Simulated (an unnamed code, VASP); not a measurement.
# Two plane-wave programs on Mo

Contents of POSCAR:

```
Mo
1.0
   -1.5871804365      1.5871804365      1.5871804365
    1.5871804365     -1.5871804365      1.5871804365
    1.5871804365      1.5871804365     -1.5871804365
Mo
1
Direct
    0.0000000000      0.0000000000      0.0000000000
```

The input INCAR.step1:

```
ALGO     = Normal         # electronic algorithm
EDIFF    = 1E-5           # SCF threshold, eV
ENCUT    = 550            # plane-wave cutoff, eV
GGA      = PE             # functional
GGA_COMPAT= F            
ISMEAR   = 0              # smearing method
LASPH    = T              # aspherical terms in the spheres
LCHARG   = F              # write CHGCAR
LREAL    = F              # projectors in reciprocal space
LWAVE    = T              # write WAVECAR
NBANDS   = 13             # bands
NELM     = 120            # most SCF steps
PREC     = Accurate       # precision mode
SIGMA    = 0.1            # smearing width, eV
```

Contents of INCAR.step2:

```
ALGO     = Normal         # electronic algorithm
BPARAM   = 11.95        
CPARAM   = 0.0093       
EDIFF    = 1E-6           # SCF threshold, eV
ENCUT    = 550            # plane-wave cutoff, eV
GGA_COMPAT= F            
ISIF     = 2              # what is computed and relaxed
ISMEAR   = 0              # smearing method
ISTART   = 1            
IVDW_NL  = 2            
LASPH    = T              # aspherical terms in the spheres
LCHARG   = F              # write CHGCAR
LMIXTAU  = T            
LREAL    = F              # projectors in reciprocal space
LUSE_VDW = T            
LWAVE    = F              # write WAVECAR
METAGGA  = R2SCAN         # meta-GGA
NBANDS   = 13             # bands
NELM     = 120            # most SCF steps
PREC     = Accurate       # precision mode
SIGMA    = 0.1            # smearing width, eV
```

File KPOINTS:

```
k-points
0
Gamma
  18 18 18
```

Input for the unnamed code:

```yaml
crystal:
  lattice:
    - [-1.5871804365, 1.5871804365, 1.5871804365]
    - [1.5871804365, -1.5871804365, 1.5871804365]
    - [1.5871804365, 1.5871804365, -1.5871804365]
  atoms:
    - { symbol: Mo, position: [0.0, 0.0, 0.0] }
basis:
  ecutwfc: 500
kpoints:
  mp_grid: { grid: [18, 18, 18] }
hamiltonian:
  xc: r2scan
  dispersion: rvv10
  pseudopotentials: { kind: paw }
scf:
  occupations: { method: gaussian, width: 0.1 }
output:
  forces: true
  stress: true
  eigenvalues: true
```

Alike in both runs: task single point; functional r2SCAN; dispersion rVV10; k mesh 18 × 18 × 18; occupations gaussian, width 0.1 eV; no spin polarisation.

|  | VASP | unnamed code |
| --- | --- | --- |
| version | VASP 6.6.1 | unnamed code |
| potentials or method | VASP PAW PBE potentials, release 64 (Mo_sv) | scalar-relativistic, plane waves, PAW |
| plane-wave cutoff (eV) | 550 | 500 |
| valence electrons in the cell | 14 | 14 |

VASP gave:

* gap on the k mesh at the Fermi level (eV): none
* pressure (GPa): -6.4

Q: What did the unnamed code give for the same quantities?

A: gap on the k mesh at the Fermi level (eV): none; pressure (GPa): -7.7.

VASP's potentials were made for PBE, not for r2SCAN. A gap of «none» marks a metal or a gap that the smearing closes.

Run times:

|  | unnamed code | VASP |
| --- | --- | --- |
| wall time | 1.2 s | not given |
| run on | 4 threads | 1 core |
| processor | Intel Xeon Platinum 8559C (Emerald Rapids) | Intel Xeon (Emerald Rapids) |
| launch command | `dft run input.yaml --threads 4 --pin off --max-ram 10240MiB --backend cpu --events-out ev --progress --plain --runs-dir out` | `mpirun -np 1 vasp_std > vasp.out` |

Each time is that of a single run on a host shared with other jobs, which can slow it. A time includes anything else that the run computed. The unnamed code was a development build.
